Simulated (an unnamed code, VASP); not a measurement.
**TiClF in VASP and in the unnamed code**

```xyz
3
Lattice="4.3026 0.0000 0.0000 -2.1513 3.7262 0.0000 0.0000 0.0000 3.4505" Properties=species:S:1:pos:R:3 pbc="T T T"
Ti    0.0000    2.4841    1.7252
Cl    0.0000    0.0000    1.7252
F     2.1513    1.2421    0.0000
```

Change from the starting cell: species swapped into the HoAlGa type (P-6m2, No. 187).

Alike in both runs: task single point; functional PBE; k mesh 6 × 6 × 6; occupations gaussian, width 0.1 eV; collinear spin.

|  | VASP | unnamed code |
| --- | --- | --- |
| version | VASP 6.6.1 | unnamed code |
| potentials or method | VASP PAW PBE potentials, release 64 (Ti_sv, Cl, F) | scalar-relativistic, plane waves, PAW |
| plane-wave cutoff (eV) | 520 | 420 |
| valence electrons in the cell | 26 | 26 |

VASP gave:

```
gap on the k mesh at the Fermi level (eV)                     : none
pressure (GPa)                                                : -7.0
traceless stress, the component that is largest in VASP (GPa) : 2.97
net moment per atom (μB)                                      : 0.67
size of the moment on the site where the two differ most (μB) : 1.59
```

What did the unnamed code give for the same quantities?

gap on the k mesh at the Fermi level (eV): none; pressure (GPa): -6.9; traceless stress, the component that is largest in VASP (GPa): 3.04; net moment per atom (μB): 0.67; size of the moment on the site where the two differ most (μB): 1.47.

Site moments also hang on the region over which each program counts them. A gap of «none» marks a metal or a gap that the smearing closes.

How long it took:

|  | VASP | unnamed code |
| --- | --- | --- |
| wall time | not given | 13 s |
| run on | 1 core | 1 thread |
| processor | Intel Xeon 6975P-C (Granite Rapids) | Intel Xeon at 2.7 GHz |
| launch command | `mpirun -np 1 vasp_std > vasp.out` | `dft run input.yaml --threads 1 --pin off --max-ram 2560MiB --backend cpu --events-out ev --progress --plain --runs-dir out` |

Each run was timed once on a shared host, so it is rough. A time includes anything else that the run computed. The unnamed code was a development build. These times show the scale of the cost.
